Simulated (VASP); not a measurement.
**Ga4As3P: single point with r2SCAN**

The system is Ga4As3P.

```
P Ga As
1.0
     5.61152    0.00000    0.00000
     0.00000    5.61152    0.00000
     0.00000    0.00000    5.61152
P Ga As
1 4 3
Cartesian
  0.0000 0.0000 0.0000
  4.2330 4.2330 4.2330
  1.3785 1.3785 4.2330
  1.3785 4.2330 1.3785
  4.2330 1.3785 1.3785
  2.8058 2.8058 0.0000
  2.8058 0.0000 2.8058
  0.0000 2.8058 2.8058
```

```json
{
 "Program": "VASP 6.6.1",
 "Task": "single point",
 "Functional": "r2SCAN",
 "Potentials or basis": "VASP PAW PBE potentials, release 64 (P, Ga_d, As)",
 "Cutoff": "520 eV",
 "k mesh": "4 × 4 × 4",
 "Occupations": "gaussian, width 0.01 eV",
 "Spin": "no spin polarisation"
}
```

```
Pressure               : 0.1 GPa
Band gap on the k mesh : 1.26 eV
```

Levels at points of the mesh, in eV from the valence-band top:
```tsv
k point	band 34	band 35	band 36	band 37	band 38	band 39
(0.00, 0.00, 0.00)	0.00	0.00	0.00	1.26	1.66	1.66
(0.50, 0.00, 0.00)	-1.88	-1.61	-1.61	2.20	2.40	3.70
(0.50, 0.50, 0.00)	-1.41	-1.20	-1.05	2.97	3.12	3.30
(0.50, 0.50, 0.50)	-1.09	-0.97	-0.97	1.48	1.48	1.48
```

Wall time 2.9 min on 1 thread of Intel(R) Xeon(R) 6975P-C (Granite Rapids) (shared host), peak memory 0.32 GiB.

Caveat: the PAW data sets were made with another functional, which shifts forces and pressure a little. A k mesh can miss the band edges.
